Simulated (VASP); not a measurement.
Wanted: the native input for a VASP 6.6.1 run.

```
Task                   : single point
Functional             : PBE
Potentials or basis    : VASP PAW PBE potentials, release 64 (Si, Mo_sv)
Cutoff                 : 500 eV
k mesh                 : 4 × 4 × 4
Occupations            : gaussian, width 0.1 eV
Spin                   : no spin polarisation
Dipole correction      : no
Further INCAR settings : ALGO = Normal; EDIFF = 1e-06; NBANDS = 56
```

The structure of SiMo3 lies in POSCAR:

```
SiMo3
1.0
    4.8890000000      0.0000000000      0.0000000000
    0.0000000000      4.8890000000      0.0000000000
    0.0000000000      0.0000000000      4.8890000000
Si Mo
2 6
Direct
    0.0000000000      0.0000000000      0.0000000000
    0.5000000000      0.5000000000      0.5000000000
    0.2500000000      0.0000000000      0.5000000000
    0.5000000000      0.7500000000      0.0000000000
    0.7500000000      0.0000000000      0.5000000000
    0.5000000000      0.2500000000      0.0000000000
    0.0000000000      0.5000000000      0.7500000000
    0.0000000000      0.5000000000      0.2500000000
```

The input as run:

INCAR

```
SYSTEM = SiMo3
ALGO = Normal
EDIFF = 1E-6
ENCUT = 500
GGA = PE
GGA_COMPAT = .False.
ISIF = 2
ISMEAR = 0
LASPH = .True.
LCHARG = .False.
LREAL = .False.
LWAVE = .False.
NBANDS = 56
NELM = 120
PREC = Accurate
SIGMA = 0.1
```

KPOINTS

```
k-points
0
Gamma
  4 4 4
  0 0 0
```

Potentials or basis: VASP PAW PBE potentials, release 64 (Si, Mo_sv).

Command:

```sh
$ cat potpaw_PBE.64/Si/POTCAR potpaw_PBE.64/Mo_sv/POTCAR > POTCAR
$ mpirun -np 1 vasp_std > vasp.out
```

It gave:

```json
{"Pressure": "4.1 GPa", "Band gap on the k mesh": "zero (bands 46 and 47 overlap by 2.43 eV)"}
```

Caveat: the cell stands under pressure.

It took 75 s on 1 thread of Intel Xeon 8481C (shared host), peak memory 0.22 GiB.
